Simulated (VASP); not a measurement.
# Nd2ScCl2 (P4/mmm) in VASP: a series of runs

Runs on Nd2ScCl2. Level: PBE. Tasks: single point, relaxation of cell and atoms.

Everything below comes from runs of VASP 6.6.1. Logs are shortened: lines on timing, memory, paths and dates and some standing lists are left out, and cuts for length are marked.

## Step 1: The cell of the first run

Symmetry: P4/mmm, No. 123, tetragonal system. The conventional cell has a = 5.940 Å, b = 5.940 Å, c = 9.128 Å, α = 90.00°, β = 90.00°, γ = 90.00°. Nd (site symmetry mmm) has 2 Sc at 2.97 Å and 4 Cl at 3.81 Å within 3.9 Å. Sc (site symmetry 4/mmm) has 2 Cl at 2.39 Å and 4 Nd at 2.97 Å within 3.2 Å. Cl (site symmetry 4mm) has 1 Sc at 2.39 Å within 3.2 Å.

## Step 2: Single point, PBE

Input file INCAR:

```
SYSTEM = Nd2ScCl2
PREC = Accurate
ENCUT = 500
EDIFF = 1E-6
ISMEAR = 0
SIGMA = 0.1
LREAL = .False.
LASPH = .True.
NELM = 200
ALGO = Normal
ISIF = 2
LWAVE = .False.
LCHARG = .False.
GGA = PE
NBANDS = 32
GGA_COMPAT = .False.
LMAXMIX = 6
```

Input file KPOINTS:

```
regular mesh
0
Gamma
  6 6 4
  0 0 0
```

Input file POSCAR:

```
Nd2ScCl2
1.0
    5.9397075365      0.0000000000      0.0000000000
    0.0000000000      5.9397075365      0.0000000000
    0.0000000000      0.0000000000      9.1276390094
Nd Sc Cl
2 1 2
Direct
    0.0000000000      0.5000000000      0.0000000000
    0.5000000000      0.0000000000      0.0000000000
    0.5000000000      0.5000000000      0.0000000000
    0.5000000000      0.5000000000      0.7382006544
    0.5000000000      0.5000000000      0.2617993456
```

Potentials or basis: VASP PAW PBE potentials, release 64 (Nd_3, Sc_sv, Cl), 4f in core.

On the command line:

```
$ cat potpaw_PBE.64/Nd_3/POTCAR potpaw_PBE.64/Sc_sv/POTCAR potpaw_PBE.64/Cl/POTCAR > POTCAR
$ mpirun -np 1 vasp_std > vasp.out
```

OUTCAR:

```text
SYSTEM = Nd2ScCl2
   PREC = Accurate
   ENCUT = 500
   EDIFF = 1E-6
   ISMEAR = 0
   LREAL = .False.
   LASPH = .True.
   NELM = 200
   ISIF = 2
   GGA = PE

 ion  position               nearest neighbor table
   1  0.000  0.500  0.000-   3 2.97   3 2.97
   2  0.500  0.000  0.000-   3 2.97   3 2.97
   3  0.500  0.500  0.000-   4 2.39   5 2.39   1 2.97   2 2.97   2 2.97   1 2.97
   4  0.500  0.500  0.738-   3 2.39
   5  0.500  0.500  0.262-   3 2.39

  LATTYP: Found a simple tetragonal cell.
 ALAT       =     5.9397075365
 C/A-ratio  =     1.5367152260

  Lattice vectors:

 A1 = (   5.9397075365,   0.0000000000,   0.0000000000)
 A2 = (   0.0000000000,   5.9397075365,   0.0000000000)
 A3 = (   0.0000000000,   0.0000000000,   9.1276390094)

Analysis of symmetry for initial positions (statically):
=====================================================================
 Subroutine PRICEL returns:
 Original cell was already a primitive cell.

 Routine SETGRP: Setting up the symmetry group for a
 simple tetragonal supercell.

 Subroutine GETGRP returns: Found 16 space group operations
 (whereof 16 operations were pure point group operations)
 out of a pool of 16 trial point group operations.

The static configuration has the point symmetry D_4h.

Analysis of symmetry for dynamics (positions and initial velocities):
=====================================================================
 Subroutine PRICEL returns:
 Original cell was already a primitive cell.

 Routine SETGRP: Setting up the symmetry group for a
 simple tetragonal supercell.

 Subroutine GETGRP returns: Found 16 space group operations
 (whereof 16 operations were pure point group operations)
 out of a pool of 16 trial point group operations.

The dynamic configuration has the point symmetry D_4h.

 Subroutine INISYM returns: Found 16 space group operations
 (whereof 16 operations are pure point group operations),
 and found     1 'primitive' translations

----------------------------------------------------------------------------------------

                                     Primitive cell

  volume of cell :     322.0243

  direct lattice vectors                    reciprocal lattice vectors
     5.939707537  0.000000000  0.000000000     0.168358458  0.000000000  0.000000000
     0.000000000  5.939707537  0.000000000     0.000000000  0.168358458  0.000000000
     0.000000000  0.000000000  9.127639009     0.000000000  0.000000000  0.109557356

  length of vectors
     5.939707537  5.939707537  9.127639009     0.168358458  0.168358458  0.109557356

  position of ions in fractional coordinates (direct lattice)
     0.000000000  0.500000000  0.000000000
     0.500000000  0.000000000  0.000000000
     0.500000000  0.500000000  0.000000000
     0.500000000  0.500000000  0.738200654
     0.500000000  0.500000000  0.261799346

  ion indices of the primitive-cell ions
   primitive index   ion index
                 1           1
                 2           2
                 3           3
                 4           4
                 5           5

----------------------------------------------------------------------------------------

 KPOINTS: regular mesh

Automatic generation of k-mesh.
 Grid dimensions read from file:
 generate k-points for:    6    6    4

 Generating k-lattice:

  Cartesian coordinates                     Fractional coordinates (reciprocal lattice)
     0.028059743  0.000000000  0.000000000     0.166666667  0.000000000  0.000000000
     0.000000000  0.028059743  0.000000000     0.000000000  0.166666667  0.000000000
     0.000000000  0.000000000  0.027389339     0.000000000  0.000000000  0.250000000

  Length of vectors
     0.028059743  0.028059743  0.027389339

  Shift w.r.t. Gamma in fractional coordinates (k-lattice)
     0.000000000  0.000000000  0.000000000

 Subroutine IBZKPT returns following result:
 ===========================================

 Found     30 irreducible k-points:

 Following reciprocal coordinates:
            Coordinates               Weight
  0.000000  0.000000  0.000000      1.000000
  0.166667  0.000000  0.000000      4.000000
  0.333333  0.000000  0.000000      4.000000
  0.500000  0.000000  0.000000      2.000000
  0.166667  0.166667  0.000000      4.000000
  0.333333  0.166667  0.000000      8.000000
[... 16 lines left out ...]
  0.333333  0.000000  0.500000      4.000000
  0.500000  0.000000  0.500000      2.000000
 [... further k-points ...]
   k-points           NKPTS =     30   k-points in BZ     NKDIM =     30   number of bands    NBANDS=     32
   number of dos      NEDOS =    301   number of ions     NIONS =      5
   total plane-waves  NPLWV = 161280
   dimension x,y,z NGX =    48 NGY =   48 NGZ =   70
   dimension x,y,z NGXF=    96 NGYF=   96 NGZF=  140
   ions per type =               2   1   2
   NGX,Y,Z   is equivalent  to a cutoff of  13.43, 13.43, 12.75 a.u.
   NGXF,Y,Z  is equivalent  to a cutoff of  26.87, 26.87, 25.50 a.u.
 SYSTEM =  Nd2ScCl2
   PREC   = accura    normal or accurate (medium, high low for compatibility)
   ISTART =      0    job   : 0-new  1-cont  2-samecut
   ICHARG =      2    charge: 1-file 2-atom 10-const
   ISPIN  =      1    spin polarized calculation?
   LNONCOLLINEAR =      F non collinear calculations
   LSORBIT =      F    spin-orbit coupling
   LASPH  =      T    aspherical Exc in radial PAW
   ENCUT  =  500.0 eV  36.75 Ry    6.06 a.u.  10.83 10.83 16.64*2*pi/ulx,y,z
   NELM   =    200;   NELMIN=  2; NELMDL= -5     # of ELM steps
   EDIFF  = 0.1E-05   stopping-criterion for ELM
   LREAL  =      F    real-space projection
   EDIFFG = 0.1E-04   stopping-criterion for IOM
   NSW    =      0    number of steps for IOM
   IBRION =     -1    ionic relax: 0-MD 1-quasi-New 2-CG
   NFREE  =      0    steps in history (QN), initial steepest desc. (CG)
   ISIF   =      2    stress and relaxation
   ISYM   =      2    0-nonsym 1-usesym 2-fastsym
   POTIM  = 0.5000    time-step for ionic-motion
   TEBEG  =    0.0;   TEEND  =   0.0 temperature during run
   PSTRESS=    0.0 pullay stress
   NELECT =      47.0000    total number of electrons
   NUPDOWN=      -1.0000    fix difference up-down
   EMIN   =  10.00;   EMAX   =-10.00  energy-range for DOS
   EFERMI =   0.00;   METHOD = LEGACY
   ISMEAR =     0;   SIGMA  =   0.10  broadening in eV -4-tet -1-fermi 0-gaus
   EFERMI_NEDOS =   21; number of points for ismear=-14 and -15
   IALGO  =     38    algorithm
   IMIX   =      4    mixing-type and parameters
     AMIX     =   0.40;   BMIX     =  1.00
     AMIX_MAG =   1.60;   BMIX_MAG =  1.00
  volume/ion in A,a.u.               =      64.40       434.63
  Fermi-wavevector in a.u.,A,eV,Ry     =   0.861942  1.628834 10.108361  0.742944
  Thomas-Fermi vector in A             =   1.979670
   LORBIT       =      0    0 simple, 1 ext, 2 COOP (PROOUT), +10 PAW based schemes
   GGA     = PE    functional components
   LHFCALC =     F    Hartree Fock is set to
   AEXX    =    0.0000 exact exchange contribution
   IVDW    =     0    specifies the selected vdW correction
   LEPSILON=     F    determine dielectric tensor
   LRPA    =     F    only Hartree local field effects (RPA)
 non-spin polarized calculation
 Gauss-broadening in eV      SIGMA  =   0.10
  energy-cutoff  :      500.00
  volume of cell :      322.02
 maximum number of plane-waves:      8216
 NGX is ok and might be reduce to    48
   NGX = 21   NGY = 21   NGZ = 33

 number of electron      46.9999994 magnetization

 Free energy of the ion-electron system (eV)
  ---------------------------------------------------
  ext. energy  EPLUGINS =         0.00000000
  ---------------------------------------------------
  free energy    TOTEN  =       -19.95064988 eV

  energy without entropy =      -19.90298731  energy(sigma->0) =      -19.92681860

 E-fermi :   0.0758     XC(G=0):  -5.5088

 val. band max:        0.0644068803   @ k =   0.5000   0.3333   0.0000
 cond. band min:       0.0953041320   @ k =   0.3333   0.1667   0.0000
 fundamental gap:      0.0308972517
 Fermi energy:         0.0758149885

 k-point     1 :       0.0000    0.0000    0.0000
  band No.  band energies     occupation
      1     -49.0758      2.00000
      2     -39.3501      2.00000
      3     -39.3390      2.00000
      4     -28.0140      2.00000
      5     -27.7940      2.00000
      6     -27.7940      2.00000
[... 24 lines left out ...]
     31       1.6457      0.00000
     32       2.8824      0.00000

 k-point     2 :       0.1667    0.0000    0.0000
  band No.  band energies     occupation
      1     -49.0757      2.00000
      2     -39.3497      2.00000
      3     -39.3400      2.00000
      4     -28.0139      2.00000
      5     -27.7939      2.00000
      6     -27.7860      2.00000
[... 24 lines left out ...]
     31       2.0153      0.00000
     32       2.0757      0.00000

 k-point     3 :       0.3333    0.0000    0.0000
  band No.  band energies     occupation
      1     -49.0756      2.00000
      2     -39.3485      2.00000
      3     -39.3426      2.00000
      4     -28.0138      2.00000
      5     -27.7938      2.00000
      6     -27.7698      2.00000
[... 24 lines left out ...]
     31       1.1105      0.00000
     32       1.3909      0.00000

 k-point     4 :       0.5000    0.0000    0.0000
  band No.  band energies     occupation
      1     -49.0755      2.00000
      2     -39.3472      2.00000
      3     -39.3445      2.00000
      4     -28.0137      2.00000
      5     -27.7937      2.00000
      6     -27.7616      2.00000
[... 24 lines left out ...]
     31       1.0258      0.00000
     32       1.2468      0.00000

 k-point     5 :       0.1667    0.1667    0.0000
  band No.  band energies     occupation
      1     -49.0756      2.00000
      2     -39.3494      2.00000
      3     -39.3410      2.00000
      4     -28.0138      2.00000
      5     -27.7859      2.00000
      6     -27.7859      2.00000
[... 584 lines left out ...]
     31       1.4189      0.00000
     32       2.8942      0.00000

 k-point    22 :       0.1667    0.0000    0.5000
  band No.  band energies     occupation
      1     -49.0757      2.00000
      2     -39.3497      2.00000
      3     -39.3400      2.00000
      4     -28.0139      2.00000
      5     -27.7939      2.00000
      6     -27.7860      2.00000
[... 24 lines left out ...]
     31       1.7956      0.00000
     32       2.0208      0.00000

 k-point    23 :       0.3333    0.0000    0.5000
  band No.  band energies     occupation
      1     -49.0756      2.00000
      2     -39.3485      2.00000
      3     -39.3426      2.00000
      4     -28.0138      2.00000
      5     -27.7938      2.00000
      6     -27.7698      2.00000
[... 24 lines left out ...]
     31       1.1276      0.00000
     32       1.3944      0.00000

 k-point    24 :       0.5000    0.0000    0.5000
  band No.  band energies     occupation
      1     -49.0755      2.00000
      2     -39.3472      2.00000
      3     -39.3445      2.00000
      4     -28.0137      2.00000
      5     -27.7937      2.00000
      6     -27.7616      2.00000
[... 24 lines left out ...]
     31       1.0407      0.00000
     32       1.2572      0.00000

 [... further k-points ...]

------------------------ aborting loop because EDIFF is reached ----------------------------------------

  FORCE on cell =-STRESS in cart. coord.  units (eV):
  Direction    XX          YY          ZZ          XY          YZ          ZX
  --------------------------------------------------------------------------------------
  -------------------------------------------------------------------------------------
  Total        0.0285504      0.0285504      0.1008558      0.0000000     -0.0000000      0.0000000
  in kB        0.1420479      0.1420479      0.5017910      0.0000000     -0.0000000      0.0000000
  external PRESSURE =       0.2619622 kB  Pullay stress =       0.0000000 kB

 VOLUME and BASIS-vectors are now :
 -----------------------------------------------------------------------------
  energy-cutoff  :      500.00
  volume of cell :      322.02
      direct lattice vectors                 reciprocal lattice vectors
     5.939707537  0.000000000  0.000000000     0.168358458  0.000000000  0.000000000
     0.000000000  5.939707537  0.000000000     0.000000000  0.168358458  0.000000000
     0.000000000  0.000000000  9.127639009     0.000000000  0.000000000  0.109557356

 POSITION                                       TOTAL-FORCE (eV/Angst)
 -----------------------------------------------------------------------------------
      0.00000      2.96985      0.00000         0.000000      0.000000      0.000000
      2.96985      0.00000      0.00000         0.000000      0.000000      0.000000
      2.96985      2.96985      0.00000         0.000000      0.000000      0.000000
      2.96985      2.96985      6.73803         0.000000     -0.000000     -0.029298
      2.96985      2.96985      2.38961        -0.000000      0.000000      0.029298
 -----------------------------------------------------------------------------------
    total drift:                                0.000000      0.000000      0.000000

  FREE ENERGIE OF THE ION-ELECTRON SYSTEM (eV)
  ---------------------------------------------------
  free  energy   TOTEN  =       -19.9506498842 eV

  energy  without entropy=      -19.9029873107  energy(sigma->0) =      -19.92681860
```

Run time: 3.1 min. Hardware: 1 thread of Intel Xeon 6975P-C (Granite Rapids), shared host; peak memory 0.59 GiB.

What came out:

```
Free energy            : -19.9506 eV
Pressure               : 0.0 GPa
Largest force          : 0.029 eV/Å
Band gap on the k mesh : zero (an odd number of electrons rules out a gap without spin polarisation)
```

Forces on the atoms (eV/Å):
```
Nd   0.000  0.000  0.000
Nd   0.000  0.000  0.000
Sc   0.000  0.000  0.000
Cl   0.000  0.000 -0.029
Cl   0.000  0.000  0.029
```

Caveat: spin-orbit coupling is left out, which moves the levels of the heavy elements; this functional lacks dispersion, which binds layers or chains, so the pressure and a relaxed spacing across them are unreliable; the 4f electrons are frozen in the core, so they carry no moment and show no levels; the run has no spin polarisation.

## Step 3: Relaxation of cell and atoms, PBE

This run uses another cell than the first one, of 31.94 Å³/atom.

Input file INCAR:

```
PREC = Accurate
ENCUT = 500
EDIFF = 1E-7
ISMEAR = 0
SIGMA = 0.1
LREAL = F
LASPH = T
NELM = 200
ALGO = Normal
ISIF = 3
LWAVE = F
LCHARG = F
GGA = PE
IBRION = 2
NSW = 90
EDIFFG = -0.04
GGA_COMPAT = F
NELMIN = 4
LMAXMIX = 6
```

Input file KPOINTS:

```
regular mesh
0
Gamma
  4 4 4
```

Input file POSCAR:

```
Nd2ScCl2
1.0
    4.9797492700      0.0000000000      0.0000000000
    0.0000000000      4.9797492700      0.0000000000
    0.0000000000      0.0000000000      6.4402643500
Nd Sc Cl
2 1 2
Direct
    0.0000000000      0.5000000000      0.0000000000
    0.5000000000      0.0000000000      0.0000000000
    0.5000000000      0.5000000000      0.0000000000
    0.5000000000      0.5000000000      0.6724774500
    0.5000000000      0.5000000000      0.3275225500
```

Potentials or basis: VASP PAW PBE potentials, release 64 (Nd_3, Sc_sv, Cl), 4f in core.

On the command line:

```
$ cat potpaw_PBE.64/Nd_3/POTCAR potpaw_PBE.64/Sc_sv/POTCAR potpaw_PBE.64/Cl/POTCAR > POTCAR
$ mpirun -np 1 vasp_std > vasp.out
```

It took 9.6 min on 1 thread of Intel Xeon 6975P-C (Granite Rapids), shared host; peak memory 0.29 GiB.

It converged, with:

```yaml
Free_energy: -19.9251 eV
Relaxed_volume: 60.65 Å³/atom
Relaxed_cell: a = 5.956 Å, b = 5.956 Å, c = 8.549 Å, α = 90.00°, β = 90.00°, γ = 90.00°
Space_group_after_relaxing_to_0.1_Å: P4/mmm (No. 123)
Energy_gained_by_relaxing: 1188.4 meV/atom
Ionic_steps: 19
Pressure_after_relaxing: 0.0 GPa
Band_gap_on_the_k_mesh: zero (an odd number of electrons rules out a gap without spin polarisation)
```

Step by step:
| step | energy change (eV) | largest force (eV/Å) | pressure (GPa) | volume (Å³) |
| --- | --- | --- | --- | --- |
| 1 | 0.0000 | 0.4466 | 21.79 | 159.71 |
| 2 | -4.3192 | 2.1578 | -0.61 | 278.25 |
| 3 | -4.6490 | 1.9928 | 2.16 | 230.92 |
| 4 | -4.6661 | 2.0296 | 1.60 | 237.32 |
| 5 | -5.5208 | 1.4439 | 0.59 | 263.08 |
| 6 | -5.1537 | 1.8601 | -0.01 | 330.74 |
| 7 | -5.8398 | 0.6069 | -0.19 | 288.25 |
| 8 | -5.8416 | 0.5289 | -0.22 | 289.99 |
| 9 | -5.8780 | 0.2388 | 0.07 | 287.61 |
| 10 | -5.8934 | 0.1111 | 0.46 | 284.78 |
| 11 | -5.9148 | 0.0420 | 0.32 | 287.51 |
| 12 | -5.9214 | 0.2647 | 0.15 | 291.62 |
| 13 | -5.9225 | 0.2053 | 0.19 | 290.52 |
| 14 | -5.9302 | 0.1692 | 0.10 | 293.97 |
| 15 | -5.9391 | 0.0802 | -0.09 | 302.92 |
| 16 | -5.9391 | 0.0732 | -0.11 | 303.70 |
| 17 | -5.9408 | 0.0011 | -0.02 | 303.28 |
| 18 | -5.9411 | 0.0425 | 0.04 | 303.02 |
| 19 | -5.9422 | 0.0015 | 0.04 | 303.25 |

Final structure:
```cif
data_structure
_symmetry_space_group_name_H-M 'P 1'
_symmetry_Int_Tables_number 1
_cell_length_a 5.9558
_cell_length_b 5.9558
_cell_length_c 8.5491
_cell_angle_alpha 90.000
_cell_angle_beta 90.000
_cell_angle_gamma 90.000
_cell_volume 303.25
loop_
_atom_site_label
_atom_site_type_symbol
_atom_site_fract_x
_atom_site_fract_y
_atom_site_fract_z
_atom_site_occupancy
Nd1 Nd 0.00000 0.50000 0.00000 1
Nd2 Nd 0.50000 0.00000 0.00000 1
Sc1 Sc 0.50000 0.50000 0.00000 1
Cl1 Cl 0.50000 0.50000 0.72060 1
Cl2 Cl 0.50000 0.50000 0.27940 1
```

Levels at points of the mesh, in eV from the Fermi level:
```
           k point  band 19  band 20  band 21  band 22  band 23  band 24  band 25  band 26  band 27  band 28
(0.00, 0.00, 0.00)    -4.43    -4.14    -2.41    -1.42    -0.72    -0.46     0.22     0.22     0.43     1.01
(0.50, 0.00, 0.00)    -4.44    -4.18    -1.46    -0.58    -0.54     0.42     0.48     0.59     0.64     0.74
(0.50, 0.50, 0.00)    -4.55    -4.22    -0.66    -0.66    -0.01     0.26     0.48     0.92     0.99     0.99
(0.00, 0.00, 0.50)    -4.36    -4.36    -2.36    -1.42    -0.70    -0.46     0.18     0.18     0.57     1.06
(0.50, 0.00, 0.50)    -4.53    -4.36    -1.44    -0.58    -0.53     0.37     0.56     0.60     0.61     0.74
(0.50, 0.50, 0.50)    -4.54    -4.54    -0.64    -0.64    -0.04     0.29     0.40     0.93     1.03     1.03
```

Caveat: the volume moved by over 15 % at a fixed basis, so the end points are rough; spin-orbit coupling is left out, which moves the levels of the heavy elements; this functional lacks dispersion, which binds layers or chains, so the pressure and a relaxed spacing across them are unreliable; the 4f electrons are frozen in the core, so they carry no moment and show no levels; the run has no spin polarisation. With open d or f shells a metallic result of PBE can be an artefact of self-interaction; +U or a hybrid may open a gap.

The gap in the log of VASP goes by the Fermi energy; the results here count the filled bands.